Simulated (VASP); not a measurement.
A run of VASP 6.6.1:

INCAR

```
  ALGO = Normal
  EDIFF = 1E-6
  ENCUT = 750
  GGA = PE
  GGA_COMPAT = F
  ISIF = 2
  ISMEAR = 0
  LASPH = T
  LCHARG = F
  LREAL = F
  LWAVE = F
  NBANDS = 8
  NELM = 120
  PREC = Accurate
  SIGMA = 0.1
```

KPOINTS

```
k-points
0
Gamma
  10 10 10
```

Contents of POSCAR:

```
Li
1.0
    0.0000000000      2.1403628140      2.1403628140
    2.1403628140      0.0000000000      2.1403628140
    2.1403628140      2.1403628140      0.0000000000
Li
1
Direct
    0.0000000000      0.0000000000      0.0000000000
```

Potentials or basis: VASP PAW PBE potentials, release 64 (Li_sv).

Launch:

```sh
$ cat potpaw_PBE.64/Li_sv/POTCAR > POTCAR
$ mpirun -np 1 vasp_std > vasp.out
```

Hardware: 1 thread of AMD EPYC 7R13 Processor (Zen 3), with other jobs on the host.

**Question.** Estimate the wall time of this run.

**Answer.** It took 6.5 s on 1 thread of AMD EPYC 7R13 Processor (Zen 3), with other jobs on the host, peak memory 0.12 GiB. Counts: scf iterations 8, k points 47.
